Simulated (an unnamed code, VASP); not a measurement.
# One calculation of Hf3Si2O, two programs

```
CELL_PARAMETERS angstrom
6.44984 0.00000 0.00000
-3.22492 5.58572 0.00000
0.00000 0.00000 3.71511
ATOMIC_POSITIONS crystal
Hf 0.50000 0.00000 0.50000
Hf 0.00000 0.50000 0.50000
Hf 0.50000 0.50000 0.50000
Si 0.33333 0.66667 0.00000
Si 0.66667 0.33333 0.00000
O 0.00000 0.00000 0.00000
```

Change from the starting cell: species swapped into the PrCo3Ni2 type (P6/mmm, No. 191).

Alike in both runs: functional PBE; k mesh 6 × 6 × 10; occupations gaussian, width 0.1 eV; no spin polarisation.

The unnamed code relaxed the structure, and its values are those at the end. VASP's run is a single point on that final structure, the one shown.

```csv
,VASP,unnamed code
version,VASP 6.6.1,unnamed code
potentials or method,"VASP PAW PBE potentials, release 64 (Hf_pv, Si, O)","scalar-relativistic, plane waves, PAW"
plane-wave cutoff (eV),520,420
valence electrons in the cell,44,92
```

```tsv
	VASP	unnamed code	unnamed code less VASP
gap on the k mesh at the Fermi level (eV)	none	none	-
pressure (GPa)	-0.1	0.0	+0.14
```

A gap of «none» marks a metal or a gap that the smearing closes. VASP's potentials hold 44 valence electrons a cell and the unnamed code's 92, so a difference there can come from the potentials and not from the codes.

Neither program's run includes spin-orbit coupling.

How long it took:

- unnamed code: 155 s of wall time on 1 thread of an Intel Xeon at 2.5 GHz (Skylake/Cascade Lake), started by `dft run input.yaml --threads 1 --pin off --max-ram 2560MiB --backend cpu --events-out ev --progress --plain --runs-dir out`.

Each run was timed once on a shared host, so it is rough. The unnamed code's time covers its whole relaxation, of 4 steps. The unnamed code was a development build.
